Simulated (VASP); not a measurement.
# TaS2 (r_r1.a) in VASP: single point with PBE+D4

Aim: the single point of TaS2 (r_r1.a) with PBE+D4.

Program: VASP 6.6.1. These are calculated values, not measurements. Logs are shortened: lines on timing, memory, paths and dates and some standing lists are left out, and cuts for length are marked.

## Step 1: The cell of the first run

The cell holds a slab with vacuum, 3 atoms: a = 3.290 Å, b = 3.290 Å, c = 25.900 Å, α = 90.00°, β = 90.00°, γ = 120.00°.

## Step 2: Single point, PBE+D4

File INCAR:

```
SYSTEM = TaS2
  ALGO = Normal
  DIPOL = 0.5 0.5 0.356
  EDIFF = 1E-6
  ENCUT = 400
  GGA = PE
  GGA_COMPAT = .False.
  IDIPOL = 3
  ISIF = 2
  ISMEAR = 0
  IVDW = 13
  LASPH = .True.
  LCHARG = .True.
  LDIPOL = .True.
  LELF = .True.
  LREAL = .False.
  LVACPOTAV = .True.
  LVHAR = .True.
  LWAVE = .False.
  NBANDS = 18
  NELM = 120
  NELMDL = -8
  PREC = Accurate
  SIGMA = 0.04
```

File KPOINTS:

```
k-points
0
Gamma
  12 12 1
  0 0 0
```

File POSCAR:

```
TaS2
1.0
    3.2901700926      0.0000000000      0.0000000000
   -1.6450850463      2.8493708830      0.0000000000
    0.0000000000      0.0000000000     25.9000000000
S Ta
2 1
Direct
    0.6666666667      0.3333333333      0.2955661449
    0.6666666667      0.3333333333      0.4170654443
    0.3333333333      0.6666666667      0.3563179037
```

Potentials or basis: VASP PAW PBE potentials, release 64 (S, Ta_pv).

Launch:

```bash
cat potpaw_PBE.64/S/POTCAR potpaw_PBE.64/Ta_pv/POTCAR > POTCAR
mpirun -np 1 vasp_std > vasp.out
```

OUTCAR:

```text
SYSTEM = TaS2
   EDIFF = 1E-6
   ENCUT = 400
   GGA = PE
   ISIF = 2
   ISMEAR = 0
   IVDW = 13
   LASPH = .True.
   LREAL = .False.
   NELM = 120
   NELMDL = -8
   PREC = Accurate

 ion  position               nearest neighbor table
   1  0.667  0.333  0.296-   3 2.47   3 2.47   3 2.47
   2  0.667  0.333  0.417-   3 2.47   3 2.47   3 2.47
   3  0.333  0.667  0.356-   2 2.47   2 2.47   2 2.47   1 2.47   1 2.47   1 2.47

  LATTYP: Found a hexagonal cell.
 ALAT       =     3.2901700926
 C/A-ratio  =     7.8719334475

  Lattice vectors:

 A1 = (   3.2901700926,   0.0000000000,   0.0000000000)
 A2 = (  -1.6450850463,   2.8493708830,   0.0000000000)
 A3 = (   0.0000000000,   0.0000000000,  25.9000000000)

Analysis of symmetry for initial positions (statically):
=====================================================================
 Subroutine PRICEL returns:
 Original cell was already a primitive cell.

 Routine SETGRP: Setting up the symmetry group for a
 hexagonal supercell.

 Subroutine GETGRP returns: Found 12 space group operations
 (whereof  6 operations were pure point group operations)
 out of a pool of 24 trial point group operations.

The static configuration has the point symmetry C_3v.
 The point group associated with its full space group is D_3h.

Analysis of symmetry for dynamics (positions and initial velocities):
=====================================================================
 Subroutine PRICEL returns:
 Original cell was already a primitive cell.

 Routine SETGRP: Setting up the symmetry group for a
 hexagonal supercell.

 Subroutine GETGRP returns: Found 12 space group operations
 (whereof  6 operations were pure point group operations)
 out of a pool of 24 trial point group operations.

The dynamic configuration has the point symmetry C_3v.
 The point group associated with its full space group is D_3h.

 Subroutine INISYM returns: Found 12 space group operations
 (whereof  6 operations are pure point group operations),
 and found     1 'primitive' translations

----------------------------------------------------------------------------------------

                                     Primitive cell

  volume of cell :     242.8103

  direct lattice vectors                    reciprocal lattice vectors
     3.290170093  0.000000000  0.000000000     0.303935654  0.175477332  0.000000000
    -1.645085046  2.849370883  0.000000000     0.000000000  0.350954664  0.000000000
     0.000000000  0.000000000 25.900000000     0.000000000  0.000000000  0.038610039

  length of vectors
     3.290170093  3.290170093 25.900000000     0.350954664  0.350954664  0.038610039

  position of ions in fractional coordinates (direct lattice)
     0.666666667  0.333333333  0.295566145
     0.666666667  0.333333333  0.417065444
     0.333333333  0.666666667  0.356317904

  ion indices of the primitive-cell ions
   primitive index   ion index
                 1           1
                 2           2
                 3           3

----------------------------------------------------------------------------------------

 KPOINTS: k-points

Automatic generation of k-mesh.
 Grid dimensions read from file:
 generate k-points for:   12   12    1

 Generating k-lattice:

  Cartesian coordinates                     Fractional coordinates (reciprocal lattice)
     0.025327971  0.014623111  0.000000000     0.083333333  0.000000000  0.000000000
     0.000000000  0.029246222  0.000000000     0.000000000  0.083333333  0.000000000
     0.000000000  0.000000000  0.038610039     0.000000000  0.000000000  1.000000000

  Length of vectors
     0.029246222  0.029246222  0.038610039

  Shift w.r.t. Gamma in fractional coordinates (k-lattice)
     0.000000000  0.000000000  0.000000000

 Subroutine IBZKPT returns following result:
 ===========================================

 Found     19 irreducible k-points:

 Following reciprocal coordinates:
            Coordinates               Weight
  0.000000  0.000000  0.000000      1.000000
  0.083333  0.000000  0.000000      6.000000
  0.166667  0.000000  0.000000      6.000000
  0.250000  0.000000  0.000000      6.000000
  0.333333 -0.000000  0.000000      6.000000
  0.416667  0.000000  0.000000      6.000000
[... 11 lines left out ...]
  0.333333  0.250000  0.000000     12.000000
  0.333333  0.333333  0.000000      2.000000
   k-points           NKPTS =     19   k-points in BZ     NKDIM =     19   number of bands    NBANDS=     18
   number of dos      NEDOS =    301   number of ions     NIONS =      3
   total plane-waves  NPLWV = 103680
   dimension x,y,z NGX =    24 NGY =   24 NGZ =  180
   dimension x,y,z NGXF=    48 NGYF=   48 NGZF=  360
   ions per type =               2   1
   NGX,Y,Z   is equivalent  to a cutoff of  12.13, 12.13, 11.55 a.u.
   NGXF,Y,Z  is equivalent  to a cutoff of  24.25, 24.25, 23.11 a.u.
 SYSTEM =  TaS2
   PREC   = accura    normal or accurate (medium, high low for compatibility)
   ISTART =      0    job   : 0-new  1-cont  2-samecut
   ICHARG =      2    charge: 1-file 2-atom 10-const
   ISPIN  =      1    spin polarized calculation?
   LNONCOLLINEAR =      F non collinear calculations
   LSORBIT =      F    spin-orbit coupling
   LASPH  =      T    aspherical Exc in radial PAW
   ENCUT  =  400.0 eV  29.40 Ry    5.42 a.u.   5.37  5.37 42.24*2*pi/ulx,y,z
   NELM   =    120;   NELMIN=  2; NELMDL= -8     # of ELM steps
   EDIFF  = 0.1E-05   stopping-criterion for ELM
   LREAL  =      F    real-space projection
   EDIFFG = 0.1E-04   stopping-criterion for IOM
   NSW    =      0    number of steps for IOM
   IBRION =     -1    ionic relax: 0-MD 1-quasi-New 2-CG
   NFREE  =      0    steps in history (QN), initial steepest desc. (CG)
   ISIF   =      2    stress and relaxation
   ISYM   =      2    0-nonsym 1-usesym 2-fastsym
   POTIM  = 0.5000    time-step for ionic-motion
   TEBEG  =    0.0;   TEEND  =   0.0 temperature during run
   PSTRESS=    0.0 pullay stress
   NELECT =      23.0000    total number of electrons
   NUPDOWN=      -1.0000    fix difference up-down
   EMIN   =  10.00;   EMAX   =-10.00  energy-range for DOS
   EFERMI =   0.00;   METHOD = LEGACY
   ISMEAR =     0;   SIGMA  =   0.04  broadening in eV -4-tet -1-fermi 0-gaus
   EFERMI_NEDOS =   21; number of points for ismear=-14 and -15
   IALGO  =     38    algorithm
   IMIX   =      4    mixing-type and parameters
     AMIX     =   0.40;   BMIX     =  1.00
     AMIX_MAG =   1.60;   BMIX_MAG =  1.00
  volume/ion in A,a.u.               =      80.94       546.19
  Fermi-wavevector in a.u.,A,eV,Ry     =   0.746268  1.410243  7.577310  0.556917
  Thomas-Fermi vector in A             =   1.842050
   LORBIT       =      0    0 simple, 1 ext, 2 COOP (PROOUT), +10 PAW based schemes
   GGA     = PE    functional components
   LHFCALC =     F    Hartree Fock is set to
   AEXX    =    0.0000 exact exchange contribution
   IVDW    =    13    specifies the selected vdW correction
   LEPSILON=     F    determine dielectric tensor
   LRPA    =     F    only Hartree local field effects (RPA)
 non-spin polarized calculation
 Gauss-broadening in eV      SIGMA  =   0.04
  energy-cutoff  :      400.00
  volume of cell :      242.81
 maximum number of plane-waves:      4477
 NGX is ok and might be reduce to    24
   NGX = 11   NGY = 11   NGZ = 85

 dipolmoment           0.000000      0.000000     -0.000001 electrons x Angstroem

 number of electron      22.9999995 magnetization

 dipolmoment           0.000000      0.000000      0.000747 electrons x Angstroem

 Free energy of the ion-electron system (eV)
  ---------------------------------------------------
  ext. energy  EPLUGINS =         0.00000000
  ---------------------------------------------------
  free energy    TOTEN  =       -23.19457200 eV

  energy without entropy =      -23.19334575  energy(sigma->0) =      -23.19395887

 E-fermi :  -3.3697     XC(G=0):  -2.8848

 val. band max:       -3.3729474375   @ k =   0.2500   0.0000   0.0000
 cond. band min:      -3.2913720838   @ k =   0.3333   0.1667   0.0000
 fundamental gap:      0.0815753536
 Fermi energy:        -3.3697431764

 k-point     1 :       0.0000    0.0000    0.0000
  band No.  band energies     occupation
      1     -37.8219      2.00000
      2     -37.6866      2.00000
      3     -37.6866      2.00000
      4     -17.4579      2.00000
      5     -15.8971      2.00000
      6      -9.0430      2.00000
[... 10 lines left out ...]
     17       1.4749      0.00000
     18       2.2203      0.00000

 k-point     2 :       0.0833    0.0000    0.0000
  band No.  band energies     occupation
      1     -37.8175      2.00000
      2     -37.7100      2.00000
      3     -37.6919      2.00000
      4     -17.3550      2.00000
      5     -15.8651      2.00000
      6      -8.9174      2.00000
[... 10 lines left out ...]
     17       1.9011      0.00000
     18       2.3529      0.00000

 k-point     3 :       0.1667    0.0000    0.0000
  band No.  band energies     occupation
      1     -37.8054      2.00000
      2     -37.7735      2.00000
      3     -37.7065      2.00000
      4     -17.0640      2.00000
      5     -15.7746      2.00000
      6      -8.5764      2.00000
[... 10 lines left out ...]
     17       2.5636      0.00000
     18       2.7299      0.00000

 k-point     4 :       0.2500    0.0000    0.0000
  band No.  band energies     occupation
      1     -37.8590      2.00000
      2     -37.7889      2.00000
      3     -37.7264      2.00000
      4     -16.6373      2.00000
      5     -15.6429      2.00000
      6      -8.2149      2.00000
[... 270 lines left out ...]
      4     -15.6447      2.00000
      5     -15.3235      2.00000
      6      -8.4176      2.00000
[... 10 lines left out ...]
     17       3.8368      0.00000
     18       4.7891      0.00000

 k-point    18 :       0.3333    0.2500    0.0000
  band No.  band energies     occupation
      1     -37.9678      2.00000
      2     -37.8642      2.00000
      3     -37.7496      2.00000
      4     -15.4363      2.00000
      5     -15.2524      2.00000
      6      -8.3786      2.00000
[... 10 lines left out ...]
     17       3.4120      0.00000
     18       4.6394      0.00000

 k-point    19 :       0.3333    0.3333    0.0000
  band No.  band energies     occupation
      1     -37.9423      2.00000
      2     -37.9039      2.00000
      3     -37.7474      2.00000
      4     -15.3606      2.00000
      5     -15.2223      2.00000
      6      -8.3887      2.00000
[... 10 lines left out ...]
     17       3.7187      0.00000
     18       4.0224      0.00000

------------------------ aborting loop because EDIFF is reached ----------------------------------------

  DFT-D4 for vdW energy calculation

  Edisp (eV):   -0.73396

  FORCE on cell =-STRESS in cart. coord.  units (eV):
  Direction    XX          YY          ZZ          XY          YZ          ZX
  --------------------------------------------------------------------------------------
  -------------------------------------------------------------------------------------
  Total       0.79658     0.79658     0.01535     0.00000    -0.00000     0.00000
  in kB       5.25621     5.25621     0.10128     0.00000    -0.00000     0.00000
  external pressure =        3.54 kB  Pullay stress =        0.00 kB

 VOLUME and BASIS-vectors are now :
 -----------------------------------------------------------------------------
  energy-cutoff  :      400.00
  volume of cell :      242.81
      direct lattice vectors                 reciprocal lattice vectors
     3.290170093  0.000000000  0.000000000     0.303935654  0.175477332  0.000000000
    -1.645085046  2.849370883  0.000000000     0.000000000  0.350954664  0.000000000
     0.000000000  0.000000000 25.900000000     0.000000000  0.000000000  0.038610039

 POSITION                                       TOTAL-FORCE (eV/Angst)
 -----------------------------------------------------------------------------------
      1.64509      0.94979      7.65516         0.000000      0.000000     -0.009800
      1.64509      0.94979     10.80200        -0.000000     -0.000000      0.009800
     -0.00000      1.89958      9.22863        -0.000000      0.000000     -0.000000
 -----------------------------------------------------------------------------------
    total drift:                               -0.000000      0.000000      0.104138

  FREE ENERGIE OF THE ION-ELECTRON SYSTEM (eV)
  ---------------------------------------------------
  free  energy   TOTEN  =       -23.9285273218 eV

  energy  without entropy=      -23.9273010710  energy(sigma->0) =      -23.92791420

 vacuum level on the upper side and lower side of the slab         2.524         2.510
```

It took 88 s on 1 thread of Intel Xeon Platinum 8259CL at 2.50GHz (Skylake/Cascade Lake), shared host; peak memory 0.32 GiB.

Results:

| Quantity | Value |
| --- | --- |
| Free energy | -23.9285 eV |
| Largest force | 0.010 eV/Å |
| Dispersion energy per atom | -0.245 eV |

Forces in eV/Å, atoms in the order of the input:
```
S    0.000  0.000 -0.010
S    0.000  0.000  0.010
Ta   0.000  0.000  0.000
```

Caveat: spin-orbit coupling is left out, which moves the levels of the heavy elements.
